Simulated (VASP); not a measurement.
# Ba (P6_3/mmc) in VASP: relaxation of cell and atoms with PBEsol

Aim: the relaxation of cell and atoms of Ba with PBEsol.

Everything below comes from runs of VASP 6.6.1. Logs are shortened: lines on timing, memory, paths and dates and some standing lists are left out, and cuts for length are marked.

### Step 1. The cell of the first run

Symmetry: P6_3/mmc, No. 194, hexagonal system. Conventional cell: a = 4.334 Å, b = 4.334 Å, c = 7.089 Å, α = 90.00°, β = 90.00°, γ = 120.00°. Within 5.7 Å of Ba (site symmetry -6m2) lie 12 Ba at 4.33 to 4.34 Å.

This isn't the form of Ba at room conditions, which is bcc.

### Step 2. Relaxation of cell and atoms, PBEsol

Input file INCAR:

```
PREC     = Accurate       # precision mode
ENCUT    = 500            # plane-wave cutoff, eV
EDIFF    = 1E-7           # SCF threshold, eV
ISMEAR   = 0              # smearing method
SIGMA    = 0.1            # smearing width, eV
LREAL    = False          # projectors in reciprocal space
LASPH    = True           # aspherical terms in the spheres
NELM     = 120            # most SCF steps
ALGO     = Normal         # electronic algorithm
ISIF     = 3              # what is computed and relaxed
LWAVE    = False          # write WAVECAR
LCHARG   = False          # write CHGCAR
GGA      = PS             # functional
IBRION   = 2              # ionic algorithm
NSW      = 80             # ionic steps
EDIFFG   = -0.01          # ionic threshold
GGA_COMPAT= False        
NELMIN   = 4
```

Input file KPOINTS:

```
regular mesh
0
Gamma
  12 12 6
```

Input file POSCAR:

```
Ba
1.0
    4.3343166054      0.0000000000      0.0000000000
   -2.1671583027      3.7536282883      0.0000000000
    0.0000000000      0.0000000000      7.0891759309
Ba
2
Direct
    0.3333333333      0.6666666667      0.2500000000
    0.6666666667      0.3333333333      0.7500000000
```

Potentials or basis: VASP PAW PBE potentials, release 64 (Ba_sv).

On the command line:

```console
> cat potpaw_PBE.64/Ba_sv/POTCAR > POTCAR
> mpirun -np 1 vasp_std > vasp.out
```

OUTCAR:

```text
PREC = Accurate
   ENCUT = 500
   EDIFF = 1E-7
   ISMEAR = 0
   LREAL = False
   LASPH = True
   NELM = 120
   ISIF = 3
   GGA = PS
   IBRION = 2
   NSW = 80
   EDIFFG = -0.01
   NELMIN = 4

 ion  position               nearest neighbor table
   1  0.333  0.667  0.250-   2 4.34   2 4.34   2 4.34   2 4.34   2 4.34   2 4.34
   2  0.667  0.333  0.750-   1 4.34   1 4.34   1 4.34   1 4.34   1 4.34   1 4.34

  LATTYP: Found a hexagonal cell.
 ALAT       =     4.3343166054
 C/A-ratio  =     1.6355925458

  Lattice vectors:

 A1 = (   4.3343166054,   0.0000000000,   0.0000000000)
 A2 = (  -2.1671583027,   3.7536282883,   0.0000000000)
 A3 = (   0.0000000000,   0.0000000000,   7.0891759309)

Analysis of symmetry for initial positions (statically):
=====================================================================
 Subroutine PRICEL returns:
 Original cell was already a primitive cell.

 Routine SETGRP: Setting up the symmetry group for a
 hexagonal supercell.

 Subroutine GETGRP returns: Found 24 space group operations
 (whereof 12 operations were pure point group operations)
 out of a pool of 24 trial point group operations.

The static configuration has the point symmetry D_3d.
 The point group associated with its full space group is D_6h.

Analysis of symmetry for dynamics (positions and initial velocities):
=====================================================================
 Subroutine PRICEL returns:
 Original cell was already a primitive cell.

 Routine SETGRP: Setting up the symmetry group for a
 hexagonal supercell.

 Subroutine GETGRP returns: Found 24 space group operations
 (whereof 12 operations were pure point group operations)
 out of a pool of 24 trial point group operations.

The dynamic configuration has the point symmetry D_3d.
 The point group associated with its full space group is D_6h.

 Subroutine INISYM returns: Found 24 space group operations
 (whereof 12 operations are pure point group operations),
 and found     1 'primitive' translations

----------------------------------------------------------------------------------------

                                     Primitive cell

  volume of cell :     115.3367

  direct lattice vectors                    reciprocal lattice vectors
     4.334316605  0.000000000  0.000000000     0.230716879  0.133204452  0.000000000
    -2.167158303  3.753628288  0.000000000     0.000000000  0.266408904  0.000000000
     0.000000000  0.000000000  7.089175931     0.000000000  0.000000000  0.141060119

  length of vectors
     4.334316605  4.334316605  7.089175931     0.266408904  0.266408904  0.141060119

  position of ions in fractional coordinates (direct lattice)
     0.333333333  0.666666667  0.250000000
     0.666666667  0.333333333  0.750000000

  ion indices of the primitive-cell ions
   primitive index   ion index
                 1           1
                 2           2

----------------------------------------------------------------------------------------

 KPOINTS: regular mesh

Automatic generation of k-mesh.
 Grid dimensions read from file:
 generate k-points for:   12   12    6

 Generating k-lattice:

  Cartesian coordinates                     Fractional coordinates (reciprocal lattice)
     0.019226407  0.011100371  0.000000000     0.083333333  0.000000000  0.000000000
     0.000000000  0.022200742  0.000000000     0.000000000  0.083333333  0.000000000
     0.000000000  0.000000000  0.023510020     0.000000000  0.000000000  0.166666667

  Length of vectors
     0.022200742  0.022200742  0.023510020

  Shift w.r.t. Gamma in fractional coordinates (k-lattice)
     0.000000000  0.000000000  0.000000000

 Subroutine IBZKPT returns following result:
 ===========================================

 Found     76 irreducible k-points:

 Following reciprocal coordinates:
            Coordinates               Weight
  0.000000  0.000000  0.000000      1.000000
  0.083333 -0.000000  0.000000      6.000000
  0.166667 -0.000000  0.000000      6.000000
  0.250000 -0.000000  0.000000      6.000000
  0.333333 -0.000000  0.000000      6.000000
  0.416667  0.000000  0.000000      6.000000
[... 16 lines left out ...]
  0.250000 -0.000000  0.166667     12.000000
  0.333333 -0.000000  0.166667     12.000000
 [... further k-points ...]
   k-points           NKPTS =     76   k-points in BZ     NKDIM =     76   number of bands    NBANDS=     14
   number of dos      NEDOS =    301   number of ions     NIONS =      2
   total plane-waves  NPLWV =  55296
   dimension x,y,z NGX =    32 NGY =   32 NGZ =   54
   dimension x,y,z NGXF=    64 NGYF=   64 NGZF=  108
   ions per type =               2
   NGX,Y,Z   is equivalent  to a cutoff of  12.27, 12.27, 12.66 a.u.
   NGXF,Y,Z  is equivalent  to a cutoff of  24.55, 24.55, 25.33 a.u.
 SYSTEM =  unknown system
   PREC   = accura    normal or accurate (medium, high low for compatibility)
   ISTART =      0    job   : 0-new  1-cont  2-samecut
   ICHARG =      2    charge: 1-file 2-atom 10-const
   ISPIN  =      1    spin polarized calculation?
   LNONCOLLINEAR =      F non collinear calculations
   LSORBIT =      F    spin-orbit coupling
   LASPH  =      T    aspherical Exc in radial PAW
   ENCUT  =  500.0 eV  36.75 Ry    6.06 a.u.   7.90  7.90 12.93*2*pi/ulx,y,z
   NELM   =    120;   NELMIN=  4; NELMDL= -5     # of ELM steps
   EDIFF  = 0.1E-06   stopping-criterion for ELM
   LREAL  =      F    real-space projection
   EDIFFG = -.1E-01   stopping-criterion for IOM
   NSW    =     80    number of steps for IOM
   IBRION =      2    ionic relax: 0-MD 1-quasi-New 2-CG
   NFREE  =      1    steps in history (QN), initial steepest desc. (CG)
   ISIF   =      3    stress and relaxation
   ISYM   =      2    0-nonsym 1-usesym 2-fastsym
   POTIM  = 0.5000    time-step for ionic-motion
   TEBEG  =    0.0;   TEEND  =   0.0 temperature during run
   PSTRESS=    0.0 pullay stress
   NELECT =      20.0000    total number of electrons
   NUPDOWN=      -1.0000    fix difference up-down
   EMIN   =  10.00;   EMAX   =-10.00  energy-range for DOS
   EFERMI =   0.00;   METHOD = LEGACY
   ISMEAR =     0;   SIGMA  =   0.10  broadening in eV -4-tet -1-fermi 0-gaus
   EFERMI_NEDOS =   21; number of points for ismear=-14 and -15
   IALGO  =     38    algorithm
   IMIX   =      4    mixing-type and parameters
     AMIX     =   0.40;   BMIX     =  1.00
     AMIX_MAG =   1.60;   BMIX_MAG =  1.00
  volume/ion in A,a.u.               =      57.67       389.17
  Fermi-wavevector in a.u.,A,eV,Ry     =   0.912912  1.725154 11.339210  0.833408
  Thomas-Fermi vector in A             =   2.037363
   LORBIT       =      0    0 simple, 1 ext, 2 COOP (PROOUT), +10 PAW based schemes
   GGA     = PS    functional components
   LHFCALC =     F    Hartree Fock is set to
   AEXX    =    0.0000 exact exchange contribution
   IVDW    =     0    specifies the selected vdW correction
   LEPSILON=     F    determine dielectric tensor
   LRPA    =     F    only Hartree local field effects (RPA)
 conjugate gradient relaxation of ions
 non-spin polarized calculation
 Gauss-broadening in eV      SIGMA  =   0.10
  energy-cutoff  :      500.00
  volume of cell :      115.34
 maximum number of plane-waves:      2964
 NGX is ok and might be reduce to    32
   NGX = 15   NGY = 15   NGZ = 25

--------------------------------------- Ionic step        1  -------------------------------------------

 number of electron      19.9999999 magnetization

 Free energy of the ion-electron system (eV)
  ---------------------------------------------------
  ext. energy  EPLUGINS =         0.00000000
  ---------------------------------------------------
  free energy    TOTEN  =        -4.28097463 eV

  energy without entropy =       -4.26581589  energy(sigma->0) =       -4.27339526

------------------------ aborting loop because EDIFF is reached ----------------------------------------

  FORCE on cell =-STRESS in cart. coord.  units (eV):
  Direction    XX          YY          ZZ          XY          YZ          ZX
  --------------------------------------------------------------------------------------
  -------------------------------------------------------------------------------------
  Total        0.0842335      0.0842335      0.0658189      0.0000000      0.0000000      0.0000000
  in kB        1.1701133      1.1701133      0.9143096      0.0000000      0.0000000      0.0000000
  external PRESSURE =       1.0848454 kB  Pullay stress =       0.0000000 kB

 VOLUME and BASIS-vectors are now :
 -----------------------------------------------------------------------------
  energy-cutoff  :      500.00
  volume of cell :      115.34
      direct lattice vectors                 reciprocal lattice vectors
     4.334316605  0.000000000  0.000000000     0.230716879  0.133204452  0.000000000
    -2.167158303  3.753628288  0.000000000     0.000000000  0.266408904  0.000000000
     0.000000000  0.000000000  7.089175931     0.000000000  0.000000000  0.141060119
[... 37 lines left out ...]
 POSITION                                       TOTAL-FORCE (eV/Angst)
 -----------------------------------------------------------------------------------
     -0.00000      2.50750      1.77511         0.000000      0.000000      0.000000
      2.17156      1.25375      5.32532        -0.000000     -0.000000      0.000000
 -----------------------------------------------------------------------------------
    total drift:                               -0.000000      0.000000     -0.000000

  FREE ENERGIE OF THE ION-ELECTRON SYSTEM (eV)
  ---------------------------------------------------
  free  energy   TOTEN  =        -4.2813234247 eV

  energy  without entropy=       -4.2660912936  energy(sigma->0) =       -4.27370736

--------------------------------------- Ionic step        3  -------------------------------------------

 number of electron      19.9999998 magnetization

 Free energy of the ion-electron system (eV)
  ---------------------------------------------------
  ext. energy  EPLUGINS =         0.00000000
  ---------------------------------------------------
  free energy    TOTEN  =        -4.28147065 eV

  energy without entropy =       -4.26616025  energy(sigma->0) =       -4.27381545

 E-fermi :   1.8102     XC(G=0):  -7.7588

 val. band max:        1.7849726573   @ k =   0.3333   0.2500   0.3333
 cond. band min:       1.8103234889   @ k =   0.1667   0.1667   0.1667
 fundamental gap:      0.0253508316
 Fermi energy:         1.8101939677

 k-point     1 :       0.0000    0.0000    0.0000
  band No.  band energies     occupation
      1     -26.9168      2.00000
      2     -26.8601      2.00000
      3     -12.3974      2.00000
      4     -11.8810      2.00000
      5     -11.8810      2.00000
      6     -11.8037      2.00000
      7     -11.8037      2.00000
      8     -11.8023      2.00000
      9      -1.0119      2.00000
     10       0.8040      2.00000
     11       3.1309      0.00000
     12       3.6279      0.00000
     13       3.6449      0.00000
     14       3.6449      0.00000

 k-point     2 :       0.0833   -0.0000    0.0000
  band No.  band energies     occupation
      1     -26.9134      2.00000
      2     -26.8585      2.00000
      3     -12.3844      2.00000
      4     -11.9130      2.00000
      5     -11.8909      2.00000
      6     -11.8370      2.00000
      7     -11.8083      2.00000
      8     -11.8071      2.00000
      9      -0.8909      2.00000
     10       0.9265      2.00000
[... 362 lines left out ...]
 k-point    24 :       0.3333   -0.0000    0.1667
  band No.  band energies     occupation
      1     -26.8743      2.00000
      2     -26.8460      2.00000
      3     -12.2829      2.00000
      4     -12.1849      2.00000
      5     -12.1323      2.00000
      6     -11.9758      2.00000
      7     -11.8853      2.00000
      8     -11.8693      2.00000
      9       0.5242      2.00000
     10       1.5383      1.99988
     11       1.9017      0.19584
     12       2.5510      0.00000
     13       3.2432      0.00000
     14       3.5949      0.00000

 [... further k-points ...]
[... 5 lines left out ...]
  --------------------------------------------------------------------------------------
  -------------------------------------------------------------------------------------
  Total        0.0035037      0.0035037      0.0098991      0.0000000     -0.0000000      0.0000000
  in kB        0.0481084      0.0481084      0.1359217      0.0000000     -0.0000000      0.0000000
  external PRESSURE =       0.0773795 kB  Pullay stress =       0.0000000 kB

 VOLUME and BASIS-vectors are now :
 -----------------------------------------------------------------------------
  energy-cutoff  :      500.00
  volume of cell :      116.69
      direct lattice vectors                 reciprocal lattice vectors
     4.352477550  0.000000000  0.000000000     0.229754201  0.132648650 -0.000000000
    -2.176238775  3.769356127 -0.000000000     0.000000000  0.265297299 -0.000000000
     0.000000000  0.000000000  7.112386132    -0.000000000  0.000000000  0.140599790

 POSITION                                       TOTAL-FORCE (eV/Angst)
 -----------------------------------------------------------------------------------
     -0.00000      2.51290      1.77810         0.000000      0.000000      0.000000
      2.17624      1.25645      5.33429        -0.000000     -0.000000      0.000000
 -----------------------------------------------------------------------------------
    total drift:                               -0.000000      0.000000     -0.000000

  FREE ENERGIE OF THE ION-ELECTRON SYSTEM (eV)
  ---------------------------------------------------
  free  energy   TOTEN  =        -4.2814706530 eV

  energy  without entropy=       -4.2661602483  energy(sigma->0) =       -4.27381545

 reached required accuracy - stopping structural energy minimisation
```

Run time: 74 s. Hardware: 1 thread of Intel Xeon 6975P-C (Granite Rapids), shared host; peak memory 0.29 GiB.

Results:

```yaml
Free_energy: -4.2815 eV
Relaxed_volume: 58.34 Å³/atom
Relaxed_cell: a = 4.352 Å, b = 4.352 Å, c = 7.112 Å, α = 90.00°, β = 90.00°, γ = 120.00°
Space_group_after_relaxing_to_0.1_Å: P6_3/mmc (No. 194)
Energy_gained_by_relaxing: 0.2 meV/atom
Ionic_steps: 3
Pressure_after_relaxing: 0.0 GPa
Band_gap_on_the_k_mesh: zero (bands 10 and 11 overlap by 0.42 eV)
```

Step by step:
```
step  energy change (eV)  largest force (eV/Å)  pressure (GPa)  volume (Å³)
   1              0.0000                0.0000            0.11       115.34
   2             -0.0003                0.0000            0.06       115.99
   3             -0.0005                0.0000            0.01       116.69
```

Final structure:
```cif
data_structure
_symmetry_space_group_name_H-M 'P 1'
_symmetry_Int_Tables_number 1
_cell_length_a 4.3525
_cell_length_b 4.3525
_cell_length_c 7.1124
_cell_angle_alpha 90.000
_cell_angle_beta 90.000
_cell_angle_gamma 120.000
_cell_volume 116.69
loop_
_atom_site_label
_atom_site_type_symbol
_atom_site_fract_x
_atom_site_fract_y
_atom_site_fract_z
_atom_site_occupancy
Ba1 Ba 0.33333 0.66667 0.25000 1
Ba2 Ba 0.66667 0.33333 0.75000 1
```

Caveat: the PAW data sets were made with another functional, which shifts forces and pressure a little; spin-orbit coupling is left out, which moves the levels of the heavy elements. Zero-point motion and thermal expansion aren't in these numbers.

The gap in the log of VASP goes by the Fermi energy; the results here count the filled bands.